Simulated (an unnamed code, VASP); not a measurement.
**Two plane-wave programs on Te**

```
Te
1.0
     3.44206    0.00000    0.00000
    -1.72103    2.98092    0.00000
     0.00000    0.00000   11.24178
Te
4
Direct
  0.00000 0.00000 0.00000
  0.00000 0.00000 0.50000
  0.33333 0.66667 0.25000
  0.66667 0.33333 0.75000
```

Alike in both runs: task relaxation of cell and atoms; functional BLYP; k mesh 11 × 11 × 3; occupations fermi-dirac, width 0.1 eV; no spin polarisation.

```csv
,VASP,unnamed code
version,VASP 6.6.1,unnamed code
potentials or method,"VASP PAW PBE potentials, release 64 (Te), cutoff 600 eV","plane waves (420 eV) with PAW, scalar-relativistic"
valence electrons in the cell,24,64
```

VASP gave:

```
relaxed volume (Å³/atom)                                                      : 36.17
relaxed length of the cell vector where the two differ most in proportion (Å) : 8.326
```

What did the unnamed code give for the same quantities?

Relaxed volume (Å³/atom): 36.07; relaxed length of the cell vector where the two differ most in proportion (Å): 8.315.

VASP's potentials were made for PBE, not for BLYP. VASP's potentials hold 24 valence electrons a cell and the unnamed code's 64, so a difference there can come from the potentials and not from the codes.

Neither program's run includes spin-orbit coupling. Noted on VASP's run: the volume moved by over 15 %.

Cost of the runs:

- unnamed code: 47 s of wall time on 2 threads of an Arm Neoverse V2, started by `dft run input.yaml --threads 2 --pin off --max-ram 5120MiB --backend cpu --events-out ev --progress --plain --runs-dir out`.

Each time is that of a single run on a host shared with other jobs, which can slow it. The unnamed code's time covers its whole relaxation, of 16 steps. The unnamed code was a development build. These times show the scale of the cost.
